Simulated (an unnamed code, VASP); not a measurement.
One calculation of GaSb, two programs

The input POSCAR:

```
GaSb
1.0
    0.0000000000      3.0045612220      3.1168731906
    3.0045612220      0.0000000000      3.1168731906
    3.0045612220      3.0045612220      0.0000000000
Ga Sb
1 1
Direct
    0.0000000000      0.0000000000      0.0000000000
    0.2500000000      0.2500000000      0.2500000000
```

The input INCAR.step1:

```
SYSTEM = GaSb
PREC = Accurate
ENCUT = 550
ISMEAR = -1
SIGMA = 0.02
LREAL = .FALSE.
LASPH = .TRUE.
NELM = 120
NBANDS = 21
GGA = PE
ALGO = Normal
EDIFF = 1E-5
LWAVE = .TRUE.
LCHARG = .FALSE.
GGA_COMPAT = .FALSE.
```

Contents of INCAR.step2:

```
SYSTEM = GaSb
PREC = Accurate
ENCUT = 550
EDIFF = 1E-6
ISMEAR = -1
SIGMA = 0.02
LREAL = .FALSE.
LASPH = .TRUE.
NELM = 120
ALGO = Normal
ISIF = 2
LWAVE = .FALSE.
LCHARG = .TRUE.
METAGGA = R2SCAN
LMIXTAU = .TRUE.
LELF = .TRUE.
LVHAR = .TRUE.
NBANDS = 21
ISTART = 1
GGA_COMPAT = .FALSE.
```

Contents of KPOINTS:

```
regular mesh
0
G
  8 8 8
  0 0 0
```

Input for the unnamed code:

```yaml
crystal:
  lattice:
    - [0.0, 3.004561222, 3.1168731906]
    - [3.004561222, 0.0, 3.1168731906]
    - [3.004561222, 3.004561222, 0.0]
  atoms:
    - { symbol: Ga, position: [0.0, 0.0, 0.0] }
    - { symbol: Sb, position: [0.25, 0.25, 0.25] }
kpoints:
  mp_grid: { grid: [8, 8, 8] }
  band_path:
    path:
      - [0.0, 0.0, 0.0]
      - [-0.5, -0.5, 0.0]
      - [-0.375, -0.375, 0.25]
      - [-0.375, 0.0, 0.375]
      - [0.0, 0.0, 0.5]
      - [-0.5, -0.25, 0.25]
    npoints: 1
hamiltonian:
  xc: r2scan
scf:
  occupations: { method: fermi_dirac, width: 0.02 }
  n_extra_bands: 4
output:
  forces: true
  stress: true
  eigenvalues: true
```

Change from the starting cell: epitaxial_xy strain -2.0%.

Alike in both runs: task single point; functional r2SCAN; k mesh 8 × 8 × 8; occupations fermi-dirac, width 0.02 eV; no spin polarisation.

```csv
,VASP,unnamed code
version,VASP 6.6.1,unnamed code
potentials or method,"VASP PAW PBE potentials, release 64 (Ga_d, Sb_d_GW)","plane waves, PAW"
plane-wave cutoff (eV),550,500
valence electrons in the cell,28,28
```

|  | VASP | unnamed code | unnamed code less VASP |
| --- | --- | --- | --- |
| pressure (GPa) | 1.3 | 1.3 | -0.01 |
| traceless stress, the component that is largest in VASP (GPa) | -1.32 | -1.32 | -0.003 |

VASP's potentials were made for PBE, not for r2SCAN. The functional is the same, so the differences come from potentials, cutoffs and numerics.

Neither program's run includes spin-orbit coupling.

How long it took:

- unnamed code: 5.7 s of wall time on 2 threads of an AMD EPYC 7R13 (Zen 3), started by `dft run input.yaml --threads 2 --pin off --max-ram 20275MiB --backend cpu --events-out ev --progress --plain --runs-dir out`.

Each run was timed once on a host shared with other jobs, which can slow it. A time includes anything else that the run computed. The unnamed code was a development build. These times show the scale of the cost.
